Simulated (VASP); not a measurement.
Crystal: Pd.

```xyz
1
Lattice="0.0000 1.9712 1.9712 1.9712 0.0000 1.9712 1.9712 1.9712 0.0000" Properties=species:S:1:pos:R:3 pbc="T T T"
Pd    0.0000    0.0000    0.0000
```

* Program: VASP 6.6.1
* Task: relaxation of cell and atoms
* Functional: LDA
* Potentials or basis: VASP PAW LDA potentials, release 64 (Pd)
* Cutoff: 500 eV
* k mesh: 18 × 18 × 18
* Occupations: gaussian, width 0.1 eV
* Spin: no spin polarisation

At the start: pressure -14.4 GPa; volume 15.32 Å³/atom.

**Question.** How do energy, volume and symmetry change on relaxing?

**Answer.** Over 7 steps the energy falls by 56.5 meV/atom and the volume is 14.16 Å³/atom (-7.6 %); space group Fm-3m (No. 225, to 0.1 Å) before and after.

Step by step:
| step | energy change (eV) | largest force (eV/Å) | pressure (GPa) | volume (Å³) |
| --- | --- | --- | --- | --- |
| 1 | 0.0000 | 0.0000 | -14.35 | 15.32 |
| 2 | 0.1297 | 0.0000 | 40.41 | 12.47 |
| 3 | -0.0564 | 0.0000 | -0.64 | 14.20 |
| 4 | -0.0565 | 0.0000 | -0.15 | 14.17 |
| 5 | -0.0565 | 0.0000 | 0.21 | 14.15 |
| 6 | -0.0565 | 0.0000 | -0.30 | 14.18 |
| 7 | -0.0565 | 0.0000 | 0.00 | 14.16 |

Final structure:
```cif
data_structure
_symmetry_space_group_name_H-M 'P 1'
_symmetry_Int_Tables_number 1
_cell_length_a 2.7156
_cell_length_b 2.7156
_cell_length_c 2.7156
_cell_angle_alpha 60.000
_cell_angle_beta 60.000
_cell_angle_gamma 60.000
_cell_volume 14.16
loop_
_atom_site_label
_atom_site_type_symbol
_atom_site_fract_x
_atom_site_fract_y
_atom_site_fract_z
_atom_site_occupancy
Pd1 Pd 0.00000 0.00000 0.00000 1
```

Timing: the LDA cell relaxation behind this needed 2 min of wall time on one MPI rank of Intel Xeon (Emerald Rapids). Launch command: `mpirun -np 1 vasp_std > vasp.out`. The host was shared with other jobs.
